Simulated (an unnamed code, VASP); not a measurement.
**Two plane-wave programs on Rb2YOsC6N6**

```
Rb Y Os C N
1.0
     0.00000    5.54744    5.54744
     5.54744    0.00000    5.54744
     5.54744    5.54744    0.00000
Rb Y Os C N
2 1 1 6 6
Direct
  0.25000 0.25000 0.25000
  0.75000 0.75000 0.75000
  0.50000 0.50000 0.50000
  0.00000 0.00000 0.00000
  0.81850 0.18150 0.18150
  0.18150 0.81850 0.18150
  0.18150 0.18150 0.81850
  0.18150 0.81850 0.81850
  0.81850 0.18150 0.81850
  0.81850 0.81850 0.18150
  0.71159 0.28841 0.28841
  0.28841 0.71159 0.28841
  0.28841 0.28841 0.71159
  0.28841 0.71159 0.71159
  0.71159 0.28841 0.71159
  0.71159 0.71159 0.28841
```

Alike in both runs: functional PBE; k mesh 4 × 4 × 4; occupations gaussian, width 0.1 eV; collinear spin.

The unnamed code relaxed the structure, and its values are those at the end. VASP's run is a single point on that final structure, the one shown.

|  | VASP | unnamed code |
| --- | --- | --- |
| version | VASP 6.6.1 | unnamed code |
| potentials or method | VASP PAW PBE potentials, release 64 (Rb_sv, Y_sv, Os, C, N) | scalar-relativistic, plane waves, PAW |
| plane-wave cutoff (eV) | 520 | 420 |
| valence electrons in the cell | 91 | 99 |

|  | VASP | unnamed code | unnamed code less VASP |
| --- | --- | --- | --- |
| gap on the k mesh at the Fermi level (eV) | none | none | - |
| pressure (GPa) | 0.5 | 0.2 | -0.37 |
| rms of the force components (eV/Å) | 0.123 | 0.008 | -0.1153 |
| net moment per atom (μB) | 0.00 | 0.00 | 0.000 |

A gap of «none» marks a metal or a gap that the smearing closes. One of these differences is far larger than is usual between the two programs; its cause wasn't traced. VASP's potentials hold 91 valence electrons a cell and the unnamed code's 99, so a difference there can come from the potentials and not from the codes. The unnamed code's warnings: seeded moment not kept.

Spin-orbit coupling is off throughout. Noted on VASP's run: the standard files for N, O and F lose accuracy on very short bonds.

Time and hardware:

|  | unnamed code | VASP |
| --- | --- | --- |
| wall time | 236 s | not given |
| run on | 1 thread | 1 core |
| processor | Intel Xeon Platinum 8375C (Ice Lake) | Intel Xeon Platinum 8259CL (Skylake/Cascade Lake) |
| launch command | `dft run input.yaml --threads 1 --pin off --max-ram 2560MiB --backend cpu --events-out ev --progress --plain --runs-dir out` | `mpirun -np 1 vasp_std > vasp.out` |

Each run was timed once on a host shared with other jobs, which can slow it. The unnamed code's time covers its whole relaxation, of 7 steps. The unnamed code was a development build.
